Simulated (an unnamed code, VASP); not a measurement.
## Sr in VASP and in the unnamed code

File INCAR:

```
PREC = Accurate ; ENCUT = 520
EDIFF = 1E-7 ; ISMEAR = -1
SIGMA = 0.1 ; LREAL = False
LASPH = True ; NELM = 80
ALGO = Normal ; ISIF = 2
LWAVE = False ; LCHARG = True
GGA = PS ; LELF = True
LVHAR = True ; NBANDS = 22
```

File KPOINTS:

```
Automatic mesh
0
Gamma
  6 6 9
```

The input POSCAR:

```
Sr
1.0
    6.4481709769      0.0000000000      0.0000000000
   -3.2240854885      5.5842798739      0.0000000000
    0.0000000000      0.0000000000      3.8464509826
Sr
3
Direct
    0.0000000000      1.0000000000      0.0000000000
    0.3333333333      0.6666666667      0.5000000000
    0.6666666667      0.3333333333      0.5000000000
```

Input for the unnamed code:

```yaml
crystal:
  lattice:
    - [6.4481709769, 0.0, 0.0]
    - [-3.2240854885, 5.5842798739, 0.0]
    - [0.0, 0.0, 3.8464509826]
  atoms:
    - { symbol: Sr, position: [0.0, 1.0, 0.0] }
    - { symbol: Sr, position: [0.3333333333, 0.6666666667, 0.5] }
    - { symbol: Sr, position: [0.6666666667, 0.3333333333, 0.5] }
hamiltonian:
  xc: pbesol
  pseudopotentials:
    kind: paw
    paw:
      Sr: "pseudopotentials/Sr.paw"
basis:
  ecutwfc: 420
  fft_grid_basis: typed
kpoints:
  mp_grid: { grid: [6, 6, 9], shift: [0, 0, 0] }
magnetization:
  spin_polarized: false
scf:
  occupations: { method: fermi_dirac, width: 0.1 }
  lower_state_search: "off"
output:
  stress: true
```

Alike in both runs: task single point; functional PBEsol; k mesh 6 × 6 × 9; occupations fermi-dirac, width 0.1 eV; no spin polarisation.

```csv
,VASP,unnamed code
version,VASP 6.6.1,unnamed code
potentials or method,"VASP PAW PBE potentials, release 64 (Sr_sv)","plane waves (420 eV) with PAW, scalar-relativistic"
plane-wave cutoff (eV),520,420
valence electrons in the cell,30,30
```

|  | VASP | unnamed code | unnamed code less VASP |
| --- | --- | --- | --- |
| pressure (GPa) | 1.8 | 1.8 | -0.02 |
| traceless stress, the component that is largest in VASP (GPa) | -0.23 | -0.23 | +0.004 |

VASP's potentials were made for PBE, not for PBEsol, and the unnamed code warns of the same on its side.
